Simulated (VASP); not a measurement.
# Cs (Pm-3m) in VASP: a series of runs

The runs below take Cs through single point, relaxation of cell and atoms, with revPBE.

Everything below comes from runs of VASP 6.6.1. Logs are shortened: lines on timing, memory, paths and dates and some standing lists are left out, and cuts for length are marked.

**1. The cell of the first run**

The structure is cubic, space group Pm-3m (No. 221). The conventional cell has a = 5.200 Å, b = 5.200 Å, c = 5.200 Å, α = 90.00°, β = 90.00°, γ = 90.00°.

This isn't the form of Cs at room conditions, which is bcc.

**2. Single point, revPBE**

INCAR

```
SYSTEM = Cs
  PREC = Accurate
  ENCUT = 500
  EDIFF = 1E-6
  ISMEAR = -1
  SIGMA = 0.1
  LREAL = .FALSE.
  LASPH = .TRUE.
  NELM = 120
  ALGO = Normal
  ISIF = 2
  LWAVE = .FALSE.
  LCHARG = .FALSE.
  GGA = RE
  NBANDS = 10
  GGA_COMPAT = .FALSE.
```

KPOINTS

```
regular mesh
0
G
  7 7 7
  0 0 0
```

POSCAR

```
Cs
1.0
    5.2001482015      0.0000000000      0.0000000000
    0.0000000000      5.2001482015      0.0000000000
    0.0000000000      0.0000000000      5.2001482015
Cs
1
Direct
    0.0000000000      0.0000000000      0.0000000000
```

Potentials or basis: VASP PAW PBE potentials, release 64 (Cs_sv).

Launch:

```
cat potpaw_PBE.64/Cs_sv/POTCAR > POTCAR
mpirun -np 1 vasp_std > vasp.out
```

OUTCAR:

```text
SYSTEM = Cs
   PREC = Accurate
   ENCUT = 500
   EDIFF = 1E-6
   ISMEAR = -1
   LREAL = .FALSE.
   LASPH = .TRUE.
   NELM = 120
   ISIF = 2
   GGA = RE

 ion  position               nearest neighbor table
   1  0.000  0.000  0.000-

  LATTYP: Found a simple cubic cell.
 ALAT       =     5.2001482015

  Lattice vectors:

 A1 = (   5.2001482015,   0.0000000000,   0.0000000000)
 A2 = (   0.0000000000,   5.2001482015,   0.0000000000)
 A3 = (   0.0000000000,   0.0000000000,   5.2001482015)

Analysis of symmetry for initial positions (statically):
=====================================================================
 Subroutine PRICEL returns:
 Original cell was already a primitive cell.

 Routine SETGRP: Setting up the symmetry group for a
 simple cubic supercell.

 Subroutine GETGRP returns: Found 48 space group operations
 (whereof 48 operations were pure point group operations)
 out of a pool of 48 trial point group operations.

The static configuration has the point symmetry O_h .

Analysis of symmetry for dynamics (positions and initial velocities):
=====================================================================
 Subroutine PRICEL returns:
 Original cell was already a primitive cell.

 Routine SETGRP: Setting up the symmetry group for a
 simple cubic supercell.

 Subroutine GETGRP returns: Found 48 space group operations
 (whereof 48 operations were pure point group operations)
 out of a pool of 48 trial point group operations.

The dynamic configuration has the point symmetry O_h .

 Subroutine INISYM returns: Found 48 space group operations
 (whereof 48 operations are pure point group operations),
 and found     1 'primitive' translations

----------------------------------------------------------------------------------------

                                     Primitive cell

  volume of cell :     140.6200

  direct lattice vectors                    reciprocal lattice vectors
     5.200148202  0.000000000  0.000000000     0.192302212  0.000000000  0.000000000
     0.000000000  5.200148202  0.000000000     0.000000000  0.192302212  0.000000000
     0.000000000  0.000000000  5.200148202     0.000000000  0.000000000  0.192302212

  length of vectors
     5.200148202  5.200148202  5.200148202     0.192302212  0.192302212  0.192302212

  position of ions in fractional coordinates (direct lattice)
     0.000000000  0.000000000  0.000000000

  ion indices of the primitive-cell ions
   primitive index   ion index
                 1           1

----------------------------------------------------------------------------------------

 KPOINTS: regular mesh

Automatic generation of k-mesh.
 Grid dimensions read from file:
 generate k-points for:    7    7    7

 Generating k-lattice:

  Cartesian coordinates                     Fractional coordinates (reciprocal lattice)
     0.027471745  0.000000000  0.000000000     0.142857143  0.000000000  0.000000000
     0.000000000  0.027471745  0.000000000     0.000000000  0.142857143  0.000000000
     0.000000000  0.000000000  0.027471745     0.000000000  0.000000000  0.142857143

  Length of vectors
     0.027471745  0.027471745  0.027471745

  Shift w.r.t. Gamma in fractional coordinates (k-lattice)
     0.000000000  0.000000000  0.000000000

 Subroutine IBZKPT returns following result:
 ===========================================

 Found     20 irreducible k-points:

 Following reciprocal coordinates:
            Coordinates               Weight
  0.000000  0.000000  0.000000      1.000000
  0.142857  0.000000  0.000000      6.000000
  0.285714  0.000000  0.000000      6.000000
  0.428571  0.000000  0.000000      6.000000
  0.142857  0.142857  0.000000     12.000000
  0.285714  0.142857  0.000000     24.000000
[... 12 lines left out ...]
  0.428571  0.428571  0.285714     24.000000
  0.428571  0.428571  0.428571      8.000000
   k-points           NKPTS =     20   k-points in BZ     NKDIM =     20   number of bands    NBANDS=     10
   number of dos      NEDOS =    301   number of ions     NIONS =      1
   total plane-waves  NPLWV =  64000
   dimension x,y,z NGX =    40 NGY =   40 NGZ =   40
   dimension x,y,z NGXF=    80 NGYF=   80 NGZF=   80
   ions per type =               1
   NGX,Y,Z   is equivalent  to a cutoff of  12.79, 12.79, 12.79 a.u.
   NGXF,Y,Z  is equivalent  to a cutoff of  25.58, 25.58, 25.58 a.u.
 SYSTEM =  Cs
   PREC   = accura    normal or accurate (medium, high low for compatibility)
   ISTART =      0    job   : 0-new  1-cont  2-samecut
   ICHARG =      2    charge: 1-file 2-atom 10-const
   ISPIN  =      1    spin polarized calculation?
   LNONCOLLINEAR =      F non collinear calculations
   LSORBIT =      F    spin-orbit coupling
   LASPH  =      T    aspherical Exc in radial PAW
   ENCUT  =  500.0 eV  36.75 Ry    6.06 a.u.   9.48  9.48  9.48*2*pi/ulx,y,z
   NELM   =    120;   NELMIN=  2; NELMDL= -5     # of ELM steps
   EDIFF  = 0.1E-05   stopping-criterion for ELM
   LREAL  =      F    real-space projection
   EDIFFG = 0.1E-04   stopping-criterion for IOM
   NSW    =      0    number of steps for IOM
   IBRION =     -1    ionic relax: 0-MD 1-quasi-New 2-CG
   NFREE  =      0    steps in history (QN), initial steepest desc. (CG)
   ISIF   =      2    stress and relaxation
   ISYM   =      2    0-nonsym 1-usesym 2-fastsym
   POTIM  = 0.5000    time-step for ionic-motion
   TEBEG  =    0.0;   TEEND  =   0.0 temperature during run
   PSTRESS=    0.0 pullay stress
   NELECT =       9.0000    total number of electrons
   NUPDOWN=      -1.0000    fix difference up-down
   EMIN   =  10.00;   EMAX   =-10.00  energy-range for DOS
   EFERMI =   0.00;   METHOD = LEGACY
   ISMEAR =    -1;   SIGMA  =   0.10  broadening in eV -4-tet -1-fermi 0-gaus
   EFERMI_NEDOS =   21; number of points for ismear=-14 and -15
   IALGO  =     38    algorithm
   IMIX   =      4    mixing-type and parameters
     AMIX     =   0.40;   BMIX     =  1.00
     AMIX_MAG =   1.60;   BMIX_MAG =  1.00
  volume/ion in A,a.u.               =     140.62       948.95
  Fermi-wavevector in a.u.,A,eV,Ry     =   0.654847  1.237482  5.834516  0.428825
  Thomas-Fermi vector in A             =   1.725535
   LORBIT       =      0    0 simple, 1 ext, 2 COOP (PROOUT), +10 PAW based schemes
   GGA     = RE    functional components
   LHFCALC =     F    Hartree Fock is set to
   AEXX    =    0.0000 exact exchange contribution
   IVDW    =     0    specifies the selected vdW correction
   LEPSILON=     F    determine dielectric tensor
   LRPA    =     F    only Hartree local field effects (RPA)
 non-spin polarized calculation
  energy-cutoff  :      500.00
  volume of cell :      140.62
 maximum number of plane-waves:      3596
 NGX is ok and might be reduce to    40

 number of electron       8.9999999 magnetization

 Free energy of the ion-electron system (eV)
  ---------------------------------------------------
  ext. energy  EPLUGINS =         0.00000000
  ---------------------------------------------------
  free energy    TOTEN  =        -0.68317311 eV

  energy without entropy =       -0.64382825  energy(sigma->0) =       -0.66350068

 E-fermi :   0.1279     XC(G=0):  -4.8119

 val. band max:        0.0561272736   @ k =   0.4286   0.1429   0.1429
 cond. band min:       0.1797932740   @ k =   0.2857   0.2857   0.2857
 fundamental gap:      0.1236660004
 Fermi energy:         0.1279198795

 k-point     1 :       0.0000    0.0000    0.0000
  band No.  band energies     occupation
      1     -24.0305      2.00000
      2     -10.7903      2.00000
      3     -10.7903      2.00000
      4     -10.7903      2.00000
      5      -1.3431      2.00000
      6       1.5354      0.00000
      7       1.5354      0.00000
      8       4.1250      0.00000
      9       4.1250      0.00000
     10       4.1250      0.00000

 k-point     2 :       0.1429    0.0000    0.0000
  band No.  band energies     occupation
      1     -24.0298      2.00000
      2     -10.8113      2.00000
      3     -10.7886      2.00000
      4     -10.7886      2.00000
      5      -1.1975      2.00000
      6       1.5373      0.00000
      7       1.5966      0.00000
      8       3.6779      0.00000
      9       3.6779      0.00000
     10       4.1295      0.00000

 k-point     3 :       0.2857    0.0000    0.0000
  band No.  band energies     occupation
      1     -24.0282      2.00000
      2     -10.8577      2.00000
      3     -10.7847      2.00000
      4     -10.7847      2.00000
      5      -0.7915      1.99980
      6       1.2822      0.00002
      7       1.7518      0.00000
      8       3.1896      0.00000
      9       3.1896      0.00000
     10       3.9158      0.00000

 k-point     4 :       0.4286    0.0000    0.0000
  band No.  band energies     occupation
      1     -24.0269      2.00000
      2     -10.8941      2.00000
      3     -10.7815      2.00000
      4     -10.7815      2.00000
      5      -0.2212      1.94089
      6       0.6664      0.00913
      7       1.9011      0.00000
      8       2.9232      0.00000
      9       2.9232      0.00000
     10       4.2535      0.00000
[... 170 lines left out ...]
 k-point    18 :       0.4286    0.2857    0.2857
  band No.  band energies     occupation
      1     -24.0223      2.00000
      2     -10.8784      2.00000
      3     -10.8406      2.00000
      4     -10.8386      2.00000
      5       0.6090      0.01616
      6       1.2836      0.00002
      7       1.7004      0.00000
      8       2.5473      0.00000
      9       2.6507      0.00000
     10       3.1934      0.00000

 k-point    19 :       0.4286    0.4286    0.2857
  band No.  band energies     occupation
      1     -24.0210      2.00000
      2     -10.8743      2.00000
      3     -10.8739      2.00000
      4     -10.8358      2.00000
      5       0.8427      0.00157
      6       1.4394      0.00000
      7       1.5106      0.00000
      8       2.3272      0.00000
      9       3.2012      0.00000
     10       3.3220      0.00000

 k-point    20 :       0.4286    0.4286    0.4286
  band No.  band energies     occupation
      1     -24.0197      2.00000
      2     -10.8703      2.00000
      3     -10.8697      2.00000
      4     -10.8697      2.00000
      5       1.1010      0.00012
      6       1.3349      0.00001
      7       1.3349      0.00001
      8       3.0762      0.00000
      9       3.2756      0.00000
     10       3.3753      0.00000

------------------------ aborting loop because EDIFF is reached ----------------------------------------

  FORCE on cell =-STRESS in cart. coord.  units (eV):
  Direction    XX          YY          ZZ          XY          YZ          ZX
  --------------------------------------------------------------------------------------
  -------------------------------------------------------------------------------------
  Total       -0.0000428     -0.0000428     -0.0000428     -0.0000000     -0.0000000      0.0000000
  in kB       -0.0004873     -0.0004873     -0.0004873     -0.0000000     -0.0000000      0.0000000
  external PRESSURE =      -0.0004873 kB  Pullay stress =       0.0000000 kB

 VOLUME and BASIS-vectors are now :
 -----------------------------------------------------------------------------
  energy-cutoff  :      500.00
  volume of cell :      140.62
      direct lattice vectors                 reciprocal lattice vectors
     5.200148202  0.000000000  0.000000000     0.192302212  0.000000000  0.000000000
     0.000000000  5.200148202  0.000000000     0.000000000  0.192302212  0.000000000
     0.000000000  0.000000000  5.200148202     0.000000000  0.000000000  0.192302212

 POSITION                                       TOTAL-FORCE (eV/Angst)
 -----------------------------------------------------------------------------------
      0.00000      0.00000      0.00000         0.000000      0.000000      0.000000
 -----------------------------------------------------------------------------------
    total drift:                               -0.000000     -0.000000     -0.000000

  FREE ENERGIE OF THE ION-ELECTRON SYSTEM (eV)
  ---------------------------------------------------
  free  energy   TOTEN  =        -0.6831731085 eV

  energy  without entropy=       -0.6438282516  energy(sigma->0) =       -0.66350068
```

It took 49 s on 1 thread of Intel Xeon 8259CL, shared host; peak memory 0.2 GiB.

What came out:

```yaml
Free_energy: -0.6832 eV
Pressure: 0.0 GPa
Band_gap_on_the_k_mesh: zero (an odd number of electrons rules out a gap without spin polarisation)
```

Levels at points of the mesh, in eV from the Fermi level:
```
           k point  band 2  band 3  band 4  band 5  band 6  band 7  band 8  band 9
(0.00, 0.00, 0.00)  -10.92  -10.92  -10.92   -1.47    1.41    1.41    4.00    4.00
```

Caveat: the PAW data sets were made with another functional, which shifts forces and pressure a little; spin-orbit coupling is left out, which moves the levels of the heavy elements.

**3. Relaxation of cell and atoms, revPBE**

This run uses another cell than the first one, of 119.28 Å³/atom.

INCAR

```
PREC = Accurate
ENCUT = 500
EDIFF = 1E-7
ISMEAR = -1
SIGMA = 0.1
LREAL = False
LASPH = True
NELM = 120
ALGO = Normal
ISIF = 3
LWAVE = False
LCHARG = False
GGA = RE
IBRION = 2
NSW = 80
EDIFFG = -0.01
GGA_COMPAT = False
NELMIN = 4
```

KPOINTS

```
Automatic mesh
0
Gamma
  7 7 7
```

POSCAR

```
Cs
1.0
    4.9225963477      0.0000000000      0.0000000000
    0.0000000000      4.9225963477      0.0000000000
    0.0000000000      0.0000000000      4.9225963477
Cs
1
Direct
    0.0000000000      0.0000000000      0.0000000000
```

Potentials or basis: VASP PAW PBE potentials, release 64 (Cs_sv).

Launch:

```
cat potpaw_PBE.64/Cs_sv/POTCAR > POTCAR
mpirun -np 1 vasp_std > vasp.out
```

Run time: 1.7 min. Hardware: 1 thread of Intel Xeon 8259CL, shared host; peak memory 0.18 GiB.

The run converged. Its results:

```yaml
Free_energy: -0.6823 eV
Relaxed_volume: 140.15 Å³/atom
Relaxed_cell: a = 5.194 Å, b = 5.194 Å, c = 5.194 Å, α = 90.00°, β = 90.00°, γ = 90.00°
Space_group_after_relaxing_to_0.1_Å: Pm-3m (No. 221)
Energy_gained_by_relaxing: 17.0 meV/atom
Ionic_steps: 4
Pressure_after_relaxing: 0.0 GPa
Band_gap_on_the_k_mesh: zero (an odd number of electrons rules out a gap without spin polarisation)
```

Step by step:
```tsv
step	energy change (eV)	largest force (eV/Å)	pressure (GPa)	volume (Å³)
1	0.0000	0.0000	0.29	119.28
2	-0.0058	0.0000	0.22	122.99
3	-0.0158	0.0000	0.06	134.55
4	-0.0170	0.0000	0.01	140.15
```

Final structure:
```cif
data_structure
_symmetry_space_group_name_H-M 'P 1'
_symmetry_Int_Tables_number 1
_cell_length_a 5.1944
_cell_length_b 5.1944
_cell_length_c 5.1944
_cell_angle_alpha 90.000
_cell_angle_beta 90.000
_cell_angle_gamma 90.000
_cell_volume 140.15
loop_
_atom_site_label
_atom_site_type_symbol
_atom_site_fract_x
_atom_site_fract_y
_atom_site_fract_z
_atom_site_occupancy
Cs1 Cs 0.00000 0.00000 0.00000 1
```

Levels at points of the mesh, in eV from the Fermi level:
| k point | band 1 | band 2 | band 3 | band 4 | band 5 | band 6 | band 7 | band 8 |
| --- | --- | --- | --- | --- | --- | --- | --- | --- |
| (0.00, 0.00, 0.00) | -24.16 | -10.92 | -10.92 | -10.92 | -1.47 | 1.41 | 1.41 | 4.00 |

Caveat: the volume moved by over 15 % at a fixed basis, so the end points are rough; the PAW data sets were made with another functional, which shifts forces and pressure a little; spin-orbit coupling is left out, which moves the levels of the heavy elements.

The gap in the log of VASP goes by the Fermi energy; the results here count the filled bands.